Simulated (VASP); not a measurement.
Write the native input for VASP 6.6.1 that does the following.

```yaml
Task: single point
Functional: LDA
Potentials_or_basis: VASP PAW LDA potentials, release 64 (Si)
Cutoff: 500 eV
k_mesh: 6 × 6 × 6
Occupations: gaussian, width 0.1 eV
Spin: no spin polarisation
Dipole_correction: no
Further_INCAR_settings: ALGO = Normal; EDIFF = 1e-06; NBANDS = 11
```

The structure of Si lies in POSCAR:

```
Si
1.0
    0.0000000000      2.7200000000      2.7200000000
    2.7200000000      0.0000000000      2.7200000000
    2.7200000000      2.7200000000      0.0000000000
Si
2
Direct
    0.0000000000      0.0000000000      0.0000000000
    0.2500000000      0.2500000000      0.2500000000
```

These files were run (other wordings do the same):

INCAR

```
PREC = Accurate
ENCUT = 500
EDIFF = 1E-6
ISMEAR = 0
SIGMA = 0.1
LREAL = False
LASPH = True
NELM = 120
ALGO = Normal
ISIF = 2
LWAVE = False
LCHARG = False
NBANDS = 11
GGA_COMPAT = False
```

KPOINTS

```
Automatic mesh
0
Gamma
  6 6 6
```

Potentials or basis: VASP PAW LDA potentials, release 64 (Si).

Command:

```bash
$ cat potpaw_LDA.64/Si/POTCAR > POTCAR
$ mpirun -np 1 vasp_std > vasp.out
```

Results of the run:

The pressure is -1.8 GPa. The band gap on the k mesh is 0.61 eV (least direct gap 2.52 eV).

Wall time 3.1 s on 1 thread of Intel Xeon 8481C (shared host), peak memory 0.13 GiB.
